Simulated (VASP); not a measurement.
WC:

```
W C
1.0
     0.00000    2.19268    2.19268
     2.19268    0.00000    2.19268
     2.19268    2.19268    0.00000
W C
1 1
Direct
  0.00000 0.00000 0.00000
  0.50000 0.50000 0.50000
```

Program: VASP 6.6.1. Alike in all runs: task single point; no spin polarisation; cell as given; k mesh 11 × 11 × 11; cutoff (eV) 600; smearing fermi-dirac 0.1 eV.

Q: Order these runs on this cell by their pressure, lowest first.
A. level BLYP; potentials or basis VASP PAW PBE potentials, release 64 (W_sv, C)
B. level LDA; potentials or basis VASP PAW LDA potentials, release 64 (W_sv, C)
C. level PBEsol; potentials or basis VASP PAW PBE potentials, release 64 (W_sv, C)

A: B (-13.7 GPa), C (-8.9 GPa), A (14.2 GPa).

Caveats: the cell stands under tension (at least some runs); the PAW data sets were made with another functional, which shifts forces and pressure a little (at least some runs); the cell stands under pressure (at least some runs).

Wall time of the runs with 2 atoms in the input: LDA single point, 63 s; PBEsol single point, 75 s; BLYP single point, 99 s. They ran on one MPI rank of AMD EPYC 7R43 (Zen 3). Launch command: `mpirun -np 1 vasp_std > vasp.out`. This isn't a like-for-like benchmark. The hosts were shared with other jobs.
